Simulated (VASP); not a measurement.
SiB, 2 atoms in the cell. Symmetry: P6/mmm, No. 191, hexagonal system. Conventional cell: a = 2.491 Å, b = 2.491 Å, c = 4.203 Å, α = 90.00°, β = 90.00°, γ = 120.00°. Within 2.8 Å of Si (site symmetry 6/mmm) lie 2 B at 2.10 Å and 6 Si at 2.49 Å. B (site symmetry 6/mmm) has 2 Si at 2.10 Å and 6 B at 2.49 Å within 2.8 Å. The cell was generated, and may not be a known phase.

| Item | Value |
| --- | --- |
| Program | VASP 6.6.1 |
| Task | single point |
| Functional | PBE |
| Potentials or basis | VASP PAW PBE potentials, release 64 (Si, B) |
| Cutoff | 500 eV |
| k mesh | 9 × 9 × 4 |
| Occupations | gaussian, width 0.2 eV |
| Spin | no spin polarisation |
| Dipole correction | no |
| Further INCAR settings | ALGO = Normal; EDIFF = 1e-06; NBANDS = 10 |

Potentials or basis: VASP PAW PBE potentials, release 64 (Si, B).

Launch:

```sh
$ cat potpaw_PBE.64/Si/POTCAR potpaw_PBE.64/B/POTCAR > POTCAR
$ mpirun -np 1 vasp_std > vasp.out
```

Hardware: 1 thread of Intel Xeon 8259CL, with other jobs on the host.

Task: Estimate the wall time of this run.

Result: It took 9.8 s on 1 thread of Intel Xeon 8259CL (shared host), peak memory 0.13 GiB. Counts: scf iterations 10, k points 36.
